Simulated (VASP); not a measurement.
# S (Cmmm) in VASP: further runs

Runs on S. Level: PBE. Tasks: single point.

Everything below comes from runs of VASP 6.6.1. Logs are shortened: lines on timing, memory, paths and dates and some standing lists are left out, and cuts for length are marked.

## Step 1: The cell of the first run

It takes space group Cmmm (No. 65, orthorhombic). The conventional cell has a = 5.530 Å, b = 5.929 Å, c = 3.036 Å, α = 90.00°, β = 90.00°, γ = 90.00°. S (site symmetry 2mm) has 1 S at 1.91 Å within 2.5 Å.

The cell was generated, and may not be a known phase.

## Step 2: Single point, PBE

INCAR reads:

```
SYSTEM = S
PREC = Accurate
ENCUT = 520
EDIFF = 1E-6
ISMEAR = 0
SIGMA = 0.1
LREAL = .FALSE.
LASPH = .TRUE.
NELM = 80
ALGO = Normal
ISIF = 2
LWAVE = .FALSE.
LCHARG = .FALSE.
GGA = PE
NBANDS = 13
```

KPOINTS reads:

```
Automatic mesh
0
G
  4 4 6
  0 0 0
```

POSCAR reads:

```
S
1.0
    2.9642627148     -2.7648054558      0.0000000000
    2.9642627148      2.7648054558      0.0000000000
    0.0000000000      0.0000000000      3.0355720771
S
2
Direct
    0.1728409825      0.8271590175      0.0000000000
    0.8271590175      0.1728409825      0.0000000000
```

Potentials or basis: VASP PAW PBE potentials, release 64 (S).

On the command line:

```bash
$ cat potpaw_PBE.64/S/POTCAR > POTCAR
$ mpirun -np 1 vasp_std > vasp.out
```

OUTCAR:

```text
SYSTEM = S
   PREC = Accurate
   ENCUT = 520
   EDIFF = 1E-6
   ISMEAR = 0
   LREAL = .FALSE.
   LASPH = .TRUE.
   NELM = 80
   ISIF = 2
   GGA = PE

 ion  position               nearest neighbor table
   1  0.173  0.827  0.000-   2 1.91
   2  0.827  0.173  0.000-   1 1.91

  LATTYP: Found a base centered orthorhombic cell.
 ALAT       =     5.5296109116
 B/A-ratio  =     1.0721415167
 C/A-ratio  =     0.5489666679

  Lattice vectors:

 A1 = (  -2.9642627148,  -2.7648054558,   0.0000000000)
 A2 = (   2.9642627148,  -2.7648054558,   0.0000000000)
 A3 = (   0.0000000000,   0.0000000000,   3.0355720771)

Analysis of symmetry for initial positions (statically):
=====================================================================
 Subroutine PRICEL returns:
 Original cell was already a primitive cell.

 Routine SETGRP: Setting up the symmetry group for a
 base centered orthorhombic supercell.

 Subroutine GETGRP returns: Found  8 space group operations
 (whereof  8 operations were pure point group operations)
 out of a pool of  8 trial point group operations.

The static configuration has the point symmetry D_2h.

Analysis of symmetry for dynamics (positions and initial velocities):
=====================================================================
 Subroutine PRICEL returns:
 Original cell was already a primitive cell.

 Routine SETGRP: Setting up the symmetry group for a
 base centered orthorhombic supercell.

 Subroutine GETGRP returns: Found  8 space group operations
 (whereof  8 operations were pure point group operations)
 out of a pool of  8 trial point group operations.

The dynamic configuration has the point symmetry D_2h.

 Subroutine INISYM returns: Found  8 space group operations
 (whereof  8 operations are pure point group operations),
 and found     1 'primitive' translations

----------------------------------------------------------------------------------------

                                     Primitive cell

  volume of cell :      49.7567

  direct lattice vectors                    reciprocal lattice vectors
     2.964262715 -2.764805456  0.000000000     0.168676008 -0.180844551  0.000000000
     2.964262715  2.764805456  0.000000000     0.168676008  0.180844551  0.000000000
     0.000000000  0.000000000  3.035572077     0.000000000  0.000000000  0.329427197

  length of vectors
     4.053517318  4.053517318  3.035572077     0.247298093  0.247298093  0.329427197

  position of ions in fractional coordinates (direct lattice)
     0.172840982  0.827159018  0.000000000
     0.827159018  0.172840982  0.000000000

  ion indices of the primitive-cell ions
   primitive index   ion index
                 1           1
                 2           2

----------------------------------------------------------------------------------------

 KPOINTS: Automatic mesh

Automatic generation of k-mesh.
 Grid dimensions read from file:
 generate k-points for:    4    4    6

 Generating k-lattice:

  Cartesian coordinates                     Fractional coordinates (reciprocal lattice)
     0.042169002 -0.045211138  0.000000000     0.250000000  0.000000000  0.000000000
     0.042169002  0.045211138  0.000000000     0.000000000  0.250000000  0.000000000
     0.000000000  0.000000000  0.054904533     0.000000000  0.000000000  0.166666667

  Length of vectors
     0.061824523  0.061824523  0.054904533

  Shift w.r.t. Gamma in fractional coordinates (k-lattice)
     0.000000000  0.000000000  0.000000000

 Subroutine IBZKPT returns following result:
 ===========================================

 Found     28 irreducible k-points:

 Following reciprocal coordinates:
            Coordinates               Weight
  0.000000  0.000000  0.000000      1.000000
  0.250000 -0.000000  0.000000      4.000000
  0.500000 -0.000000  0.000000      2.000000
  0.250000  0.250000  0.000000      2.000000
  0.500000  0.250000  0.000000      4.000000
 -0.250000  0.250000  0.000000      2.000000
[... 16 lines left out ...]
  0.250000 -0.000000  0.500000      4.000000
  0.500000 -0.000000  0.500000      2.000000
 [... further k-points ...]
   k-points           NKPTS =     28   k-points in BZ     NKDIM =     28   number of bands    NBANDS=     13
   number of dos      NEDOS =    301   number of ions     NIONS =      2
   total plane-waves  NPLWV =  21600
   dimension x,y,z NGX =    30 NGY =   30 NGZ =   24
   dimension x,y,z NGXF=    60 NGYF=   60 NGZF=   48
   ions per type =               2
   NGX,Y,Z   is equivalent  to a cutoff of  12.30, 12.30, 13.14 a.u.
   NGXF,Y,Z  is equivalent  to a cutoff of  24.61, 24.61, 26.29 a.u.
 SYSTEM =  S
   PREC   = accura    normal or accurate (medium, high low for compatibility)
   ISTART =      0    job   : 0-new  1-cont  2-samecut
   ICHARG =      2    charge: 1-file 2-atom 10-const
   ISPIN  =      1    spin polarized calculation?
   LNONCOLLINEAR =      F non collinear calculations
   LSORBIT =      F    spin-orbit coupling
   LASPH  =      T    aspherical Exc in radial PAW
   ENCUT  =  520.0 eV  38.22 Ry    6.18 a.u.   7.54  7.54  5.64*2*pi/ulx,y,z
   NELM   =     80;   NELMIN=  2; NELMDL= -5     # of ELM steps
   EDIFF  = 0.1E-05   stopping-criterion for ELM
   LREAL  =      F    real-space projection
   EDIFFG = 0.1E-04   stopping-criterion for IOM
   NSW    =      0    number of steps for IOM
   IBRION =     -1    ionic relax: 0-MD 1-quasi-New 2-CG
   NFREE  =      0    steps in history (QN), initial steepest desc. (CG)
   ISIF   =      2    stress and relaxation
   ISYM   =      2    0-nonsym 1-usesym 2-fastsym
   POTIM  = 0.5000    time-step for ionic-motion
   TEBEG  =    0.0;   TEEND  =   0.0 temperature during run
   PSTRESS=    0.0 pullay stress
   NELECT =      12.0000    total number of electrons
   NUPDOWN=      -1.0000    fix difference up-down
   EMIN   =  10.00;   EMAX   =-10.00  energy-range for DOS
   EFERMI =   0.00;   METHOD = LEGACY
   ISMEAR =     0;   SIGMA  =   0.10  broadening in eV -4-tet -1-fermi 0-gaus
   EFERMI_NEDOS =   21; number of points for ismear=-14 and -15
   IALGO  =     38    algorithm
   IMIX   =      4    mixing-type and parameters
     AMIX     =   0.40;   BMIX     =  1.00
     AMIX_MAG =   1.60;   BMIX_MAG =  1.00
  volume/ion in A,a.u.               =      24.88       167.89
  Fermi-wavevector in a.u.,A,eV,Ry     =   1.019025  1.925677 14.128439  1.038411
  Thomas-Fermi vector in A             =   2.152515
   LORBIT       =      0    0 simple, 1 ext, 2 COOP (PROOUT), +10 PAW based schemes
   GGA     = PE    functional components
   LHFCALC =     F    Hartree Fock is set to
   AEXX    =    0.0000 exact exchange contribution
   IVDW    =     0    specifies the selected vdW correction
   LEPSILON=     F    determine dielectric tensor
   LRPA    =     F    only Hartree local field effects (RPA)
 non-spin polarized calculation
 Gauss-broadening in eV      SIGMA  =   0.10
  energy-cutoff  :      520.00
  volume of cell :       49.76
 maximum number of plane-waves:      1363
   NGX = 15   NGY = 15   NGZ = 11

 number of electron      12.0000001 magnetization

 Free energy of the ion-electron system (eV)
  ---------------------------------------------------
  ext. energy  EPLUGINS =         0.00000000
  ---------------------------------------------------
  free energy    TOTEN  =        -7.75438217 eV

  energy without entropy =       -7.75118892  energy(sigma->0) =       -7.75278555

 E-fermi :   2.9721     XC(G=0):  -8.5150

 val. band max:        2.7703892804   @ k =   0.5000  -0.0000   0.3333
 cond. band min:       2.9902427361   @ k =   0.2500   0.2500   0.3333
 fundamental gap:      0.2198534557
 Fermi energy:         2.9720799726

 k-point     1 :       0.0000    0.0000    0.0000
  band No.  band energies     occupation
      1     -13.5175      2.00000
      2      -7.2243      2.00000
      3      -2.8988      2.00000
      4       0.2444      2.00000
      5       0.4557      2.00000
      6       1.4156      2.00000
      7       5.4092      0.00000
      8       7.5255      0.00000
      9       9.2494      0.00000
     10       9.8779      0.00000
     11      10.1246      0.00000
     12      12.0681      0.00000
     13      15.1464      0.00000

 k-point     2 :       0.2500   -0.0000    0.0000
  band No.  band energies     occupation
      1     -13.3671      2.00000
      2      -7.7569      2.00000
      3      -2.4802      2.00000
      4      -0.7212      2.00000
      5       1.5354      2.00000
      6       1.7264      2.00000
      7       5.1933      0.00000
      8       6.1908      0.00000
      9       8.9155      0.00000
     10       9.9122      0.00000
     11      12.2008      0.00000
     12      14.0154      0.00000
     13      15.3824      0.00000

 k-point     3 :       0.5000   -0.0000    0.0000
  band No.  band energies     occupation
      1     -13.1980      2.00000
      2      -8.2569      2.00000
      3      -1.9597      2.00000
      4      -1.1538      2.00000
      5       1.6692      2.00000
      6       2.1231      2.00000
      7       4.9644      0.00000
      8       5.2797      0.00000
      9       9.7565      0.00000
     10      11.5507      0.00000
     11      12.1874      0.00000
     12      12.8524      0.00000
     13      15.9058      0.00000
[... 305 lines left out ...]
 k-point    23 :       0.2500   -0.0000    0.5000
  band No.  band energies     occupation
      1     -12.4994      2.00000
      2      -6.6728      2.00000
      3      -3.0378      2.00000
      4      -1.6430      2.00000
      5       0.1407      2.00000
      6       0.9847      2.00000
      7       2.5576      2.00000
      8       7.3669      0.00000
      9       9.0882      0.00000
     10      10.4574      0.00000
     11      10.9789      0.00000
     12      12.9570      0.00000
     13      14.5338      0.00000

 k-point    24 :       0.5000   -0.0000    0.5000
  band No.  band energies     occupation
      1     -12.3532      2.00000
      2      -7.1331      2.00000
      3      -2.7706      2.00000
      4      -1.1976      2.00000
      5      -0.2676      2.00000
      6       0.4891      2.00000
      7       3.0313      0.40204
      8       6.6118      0.00000
      9       9.2673      0.00000
     10      10.7189      0.00000
     11      12.2043      0.00000
     12      13.0524      0.00000
     13      13.4526      0.00000

 [... further k-points ...]

------------------------ aborting loop because EDIFF is reached ----------------------------------------

  FORCE on cell =-STRESS in cart. coord.  units (eV):
  Direction    XX          YY          ZZ          XY          YZ          ZX
  --------------------------------------------------------------------------------------
  -------------------------------------------------------------------------------------
  Total       -0.0115572     -0.4938420     -0.0162015     -0.0000000      0.0000000      0.0000000
  in kB       -0.3721436    -15.9018189     -0.5216915     -0.0000000      0.0000000      0.0000000
  external PRESSURE =      -5.5985513 kB  Pullay stress =       0.0000000 kB

 VOLUME and BASIS-vectors are now :
 -----------------------------------------------------------------------------
  energy-cutoff  :      520.00
  volume of cell :       49.76
      direct lattice vectors                 reciprocal lattice vectors
     2.964262715 -2.764805456  0.000000000     0.168676008 -0.180844551  0.000000000
     2.964262715  2.764805456  0.000000000     0.168676008  0.180844551  0.000000000
     0.000000000  0.000000000  3.035572077     0.000000000  0.000000000  0.329427197

 POSITION                                       TOTAL-FORCE (eV/Angst)
 -----------------------------------------------------------------------------------
      2.96426      1.80906      0.00000         0.000000      0.244563      0.000000
      2.96426     -1.80906      0.00000         0.000000     -0.244563     -0.000000
 -----------------------------------------------------------------------------------
    total drift:                               -0.000000     -0.000000      0.000000

  FREE ENERGIE OF THE ION-ELECTRON SYSTEM (eV)
  ---------------------------------------------------
  free  energy   TOTEN  =        -7.7543821703 eV

  energy  without entropy=       -7.7511889205  energy(sigma->0) =       -7.75278555
```

Run time: 12 s. Hardware: 1 thread of Intel Xeon Platinum 8375C at 2.90GHz (Ice Lake), shared host; peak memory 0.15 GiB.

Results:

| Item | Value |
| --- | --- |
| Free energy | -7.7544 eV |
| Pressure | -0.6 GPa |
| Largest force | 0.245 eV/Å |
| Band gap on the k mesh | zero (bands 6 and 7 overlap by 3.37 eV) |

Forces in eV/Å, atoms in the order of the input:
```
S    0.000  0.245  0.000
S    0.000 -0.245  0.000
```

Stress tensor (GPa, compression positive):
```
-0.04  0.00  0.00
 0.00 -1.59  0.00
 0.00  0.00 -0.05
```

Caveat: the k points lie up to 0.39 Å⁻¹ apart, too coarse for converged energies and pressures of a metal; this functional lacks dispersion, which holds the molecules together, so the pressure and a relaxed volume are unreliable; this functional lacks dispersion, which binds layers or chains, so the pressure and a relaxed spacing across them are unreliable.

## Step 3: Single point, PBE

This run uses another cell than the first one, of 24.23 Å³/atom.

INCAR reads:

```
ALGO     = Normal         # electronic algorithm
EDIFF    = 1E-7           # SCF threshold, eV
ENCUT    = 520            # plane-wave cutoff, eV
GGA      = PE             # functional
ISIF     = 2              # what is computed and relaxed
ISMEAR   = 0              # smearing method
LASPH    = True           # aspherical terms in the spheres
LCHARG   = True           # write CHGCAR
LELF     = True           # ELF
LREAL    = False          # projectors in reciprocal space
LVHAR    = True         
LWAVE    = False          # write WAVECAR
NBANDS   = 13             # bands
NELM     = 60             # most SCF steps
PREC     = Accurate       # precision mode
SIGMA    = 0.1            # smearing width, eV
```

KPOINTS reads:

```
k-points
0
Gamma
  4 4 6
```

POSCAR reads:

```
S
1.0
    2.6844601600     -2.7907804300      0.0000000000
    2.6844601600      2.7907804300      0.0000000000
    0.0000000000      0.0000000000      3.2346799100
S
2
Direct
    0.1887935100      0.8112064900      0.0000000000
    0.8112064900      0.1887935100      0.0000000000
```

Potentials or basis: VASP PAW PBE potentials, release 64 (S).

On the command line:

```bash
$ cat potpaw_PBE.64/S/POTCAR > POTCAR
$ mpirun -np 1 vasp_std > vasp.out
```

Wall time 8.2 s (1 thread of Intel Xeon 8481C, shared host); peak memory 0.15 GiB.

Results (log left out):

```
Free energy            : -7.2219 eV
Pressure               : -5.6 GPa
Largest force          : 2.686 eV/Å
Band gap on the k mesh : zero (bands 6 and 7 overlap by 1.55 eV)
```

Forces in eV/Å, atoms in the order of the input:
```
S    0.000  2.686  0.000
S    0.000 -2.686  0.000
```

Stress tensor (GPa, compression positive):
```
  4.25   0.00   0.00
  0.00 -18.67   0.00
  0.00   0.00  -2.38
```

Levels at points of the mesh, in eV from the Fermi level:
```csv
k point,band 3,band 4,band 5,band 6,band 7,band 8,band 9,band 10
"(0.00, 0.00, 0.00)",-5.09,-3.40,-1.62,-0.73,1.98,3.16,5.99,7.31
"(0.50, 0.00, 0.00)",-4.44,-2.96,-1.05,-0.52,1.12,1.42,7.13,8.80
"(0.50, 0.50, 0.00)",-5.83,-5.32,-0.57,0.79,3.18,4.52,7.23,9.50
"(0.00, 0.00, 0.50)",-5.34,-4.56,-2.81,-0.76,-0.22,3.62,7.12,8.02
"(0.50, 0.00, 0.50)",-4.46,-3.97,-2.37,-2.24,0.03,2.19,7.16,8.37
"(0.50, 0.50, 0.50)",-5.12,-4.64,-3.73,-2.50,3.47,4.71,4.91,5.21
```

Caveat: the k points lie up to 0.41 Å⁻¹ apart, too coarse for converged energies and pressures of a metal; this functional lacks dispersion, which holds the molecules together, so the pressure and a relaxed volume are unreliable; this functional lacks dispersion, which binds layers or chains, so the pressure and a relaxed spacing across them are unreliable; forces of over 1 eV/Å act on the atoms, so gaps and moduli don't describe the material at rest.

The gap in the log of VASP goes by the Fermi energy; the results here count the filled bands.